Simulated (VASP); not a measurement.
# B17HN18 (a cell with a defect): relaxation of the atoms with PBE

The system is B17HN18 (a cell with a defect).

```
B N H
1.0
     7.46503    0.00000    0.00000
    -3.73252    6.46491    0.00000
     0.00000    0.00000    6.49548
B N H
17 18 1
Direct
  0.11111 0.22222 0.25000
  0.22222 0.11111 0.75000
  0.11111 0.55556 0.25000
  0.22222 0.44444 0.75000
  0.11111 0.88889 0.25000
  0.22222 0.77778 0.75000
  0.44444 0.22222 0.25000
  0.55556 0.11111 0.75000
  0.44444 0.55556 0.25000
  0.44444 0.88889 0.25000
  0.55556 0.77778 0.75000
  0.77778 0.22222 0.25000
  0.88889 0.11111 0.75000
  0.77778 0.55556 0.25000
  0.88889 0.44444 0.75000
  0.77778 0.88889 0.25000
  0.88889 0.77778 0.75000
  0.11111 0.22222 0.75000
  0.22222 0.11111 0.25000
  0.11111 0.55556 0.75000
  0.22222 0.44444 0.25000
  0.11111 0.88889 0.75000
  0.22222 0.77778 0.25000
  0.44444 0.22222 0.75000
  0.55556 0.11111 0.25000
  0.44444 0.55556 0.75000
  0.55556 0.44444 0.25000
  0.44444 0.88889 0.75000
  0.55556 0.77778 0.25000
  0.77778 0.22222 0.75000
  0.88889 0.11111 0.25000
  0.77778 0.55556 0.75000
  0.88889 0.44444 0.25000
  0.77778 0.88889 0.75000
  0.88889 0.77778 0.25000
  0.52334 0.38002 0.75000
```

```
Program                : VASP 6.6.1
Task                   : relaxation of the atoms
Functional             : PBE
Potentials or basis    : VASP PAW PBE potentials, release 64 (B, N, H)
Cutoff                 : 520 eV
k mesh                 : 1 × 1 × 1, shifted
Occupations            : gaussian, width 0.01 eV
Spin                   : collinear spin
Fixed moment           : 3 μB
Dipole correction      : no
Charge                 : -1
Further INCAR settings : LREAL = Auto; ALGO = Normal; EDIFF = 1e-07; ISYM = -1; IBRION = 2; EDIFFG = -0.03; NSW = 100; NELECT = 143.0
```

* Energy gained by relaxing: 23.6 meV/atom
* Ionic steps: 66
* Largest force after relaxing: 0.021 eV/Å
* Net moment: 3.00 μB per cell
* Site moments: B +0.04, +0.03, +0.02, +0.01 (each value once); N +0.05, +0.01, +0.10, +0.02, +0.45, +0.06, +0.00, +0.43 (each value once); H +0.00 μB
* Valence electrons inside the program's atomic spheres: B 2.23, 2.28, 2.24, 2.22, 2.27 (each value once); N 4.04, 4.00, 4.05, 4.07, 3.88, 4.03, 3.87 (each value once); H 0.70

Forces in eV/Å, atoms in the order of the input:
```
B   -0.003  0.005 -0.002
B    0.009  0.015  0.000
B    0.006 -0.001 -0.007
B    0.008  0.002  0.001
B    0.004  0.004  0.001
B   -0.007  0.002  0.011
B   -0.008  0.004  0.011
B    0.007  0.010 -0.003
B   -0.007  0.000  0.003
B   -0.003 -0.005 -0.002
B    0.002 -0.006 -0.004
B   -0.005  0.003  0.002
B   -0.009 -0.002  0.004
B   -0.004 -0.007 -0.005
B    0.014 -0.007 -0.002
B   -0.008  0.000 -0.011
B    0.001 -0.013  0.000
N   -0.008 -0.006 -0.004
N    0.000 -0.001  0.011
N    0.012  0.002  0.004
N   -0.002 -0.001 -0.002
N    0.002  0.001  0.016
N   -0.001  0.000 -0.004
N    0.006 -0.002 -0.006
N   -0.005 -0.011  0.010
N    0.008  0.004 -0.013
N   -0.004 -0.004  0.014
N   -0.001  0.001 -0.003
N   -0.007 -0.007 -0.007
N   -0.006  0.012 -0.001
N    0.008 -0.001 -0.006
N    0.000 -0.004  0.015
N    0.002  0.005 -0.006
N    0.003  0.014  0.007
N    0.001  0.002 -0.004
H   -0.005 -0.010 -0.018
```

Step by step:
```csv
step,energy change (eV),largest force (eV/Å),pressure (GPa)
1,0.0000,3.0772,13.72
3,-0.2247,1.0879,14.17
5,-0.2898,0.4580,14.73
7,-0.3171,0.3569,15.01
9,-0.3283,0.2224,15.11
11,-0.3375,0.3040,15.10
13,-0.3537,0.2161,15.04
15,-0.3586,0.3921,14.99
17,-0.3793,0.2670,14.89
19,-0.3871,0.3312,14.78
21,-0.4155,0.4940,14.61
23,-0.4616,0.4800,14.49
25,-0.4758,0.6289,14.39
27,-0.5326,0.6675,14.33
29,-0.5908,1.2241,14.14
31,-0.6576,0.6467,14.17
33,-0.7079,0.5108,14.23
35,-0.7537,0.5827,14.36
37,-0.7979,0.5660,14.45
39,-0.8164,0.2939,14.42
41,-0.8240,0.2109,14.38
43,-0.8308,0.1985,14.31
45,-0.8381,0.1729,14.24
47,-0.8416,0.1325,14.26
49,-0.8439,0.0969,14.32
51,-0.8450,0.0655,14.36
53,-0.8455,0.0690,14.37
55,-0.8465,0.0742,14.39
57,-0.8472,0.0773,14.39
59,-0.8478,0.0750,14.38
61,-0.8483,0.0500,14.38
63,-0.8487,0.0396,14.39
65,-0.8489,0.0322,14.40
66,-0.8491,0.0215,14.41
```

Final structure:
```yaml
crystal:
  lattice:
    - [7.46503, 0.00000, 0.00000]
    - [-3.73252, 6.46491, 0.00000]
    - [0.00000, 0.00000, 6.49548]
  atoms:
    - { symbol: B, position: [0.14299, 0.19171, 0.25178] }
    - { symbol: B, position: [0.18978, 0.13966, 0.75110] }
    - { symbol: B, position: [0.14285, 0.52488, 0.24993] }
    - { symbol: B, position: [0.19343, 0.47420, 0.74904] }
    - { symbol: B, position: [0.14295, 0.85847, 0.25039] }
    - { symbol: B, position: [0.19045, 0.80784, 0.74746] }
    - { symbol: B, position: [0.47606, 0.19205, 0.25018] }
    - { symbol: B, position: [0.52218, 0.13964, 0.75296] }
    - { symbol: B, position: [0.47631, 0.52553, 0.24982] }
    - { symbol: B, position: [0.47655, 0.85860, 0.25094] }
    - { symbol: B, position: [0.52618, 0.80866, 0.74801] }
    - { symbol: B, position: [0.80970, 0.19192, 0.25012] }
    - { symbol: B, position: [0.85829, 0.14483, 0.74797] }
    - { symbol: B, position: [0.80957, 0.52528, 0.24896] }
    - { symbol: B, position: [0.85452, 0.47605, 0.74789] }
    - { symbol: B, position: [0.80962, 0.85841, 0.24911] }
    - { symbol: B, position: [0.85782, 0.80960, 0.74635] }
    - { symbol: N, position: [0.08032, 0.25152, 0.74856] }
    - { symbol: N, position: [0.25283, 0.08147, 0.25232] }
    - { symbol: N, position: [0.07975, 0.58397, 0.74777] }
    - { symbol: N, position: [0.25291, 0.41492, 0.25079] }
    - { symbol: N, position: [0.08027, 0.91772, 0.74663] }
    - { symbol: N, position: [0.25317, 0.74827, 0.25040] }
    - { symbol: N, position: [0.40683, 0.23995, 0.76069] }
    - { symbol: N, position: [0.58617, 0.08202, 0.25026] }
    - { symbol: N, position: [0.41067, 0.59394, 0.75192] }
    - { symbol: N, position: [0.58611, 0.41545, 0.24934] }
    - { symbol: N, position: [0.41381, 0.91760, 0.74818] }
    - { symbol: N, position: [0.58661, 0.74878, 0.24987] }
    - { symbol: N, position: [0.74618, 0.25308, 0.75010] }
    - { symbol: N, position: [0.91955, 0.08175, 0.25031] }
    - { symbol: N, position: [0.75219, 0.59191, 0.74421] }
    - { symbol: N, position: [0.91962, 0.41523, 0.24946] }
    - { symbol: N, position: [0.74947, 0.92220, 0.74706] }
    - { symbol: N, position: [0.91989, 0.74853, 0.24796] }
    - { symbol: H, position: [0.49221, 0.39997, 0.76216] }
```

It took 55 min on 1 thread of Intel(R) Xeon(R) 6975P-C (Granite Rapids), on a shared host, peak memory 0.53 GiB.

Caveat: the cell carries a net charge on a neutralising background, which shifts energy and pressure; the cell is charged against a uniform background, so pressure and absolute levels hang on convention; the moment is held away from its start; the total moment is fixed, so each spin has its own Fermi level and the state may be an excited one.
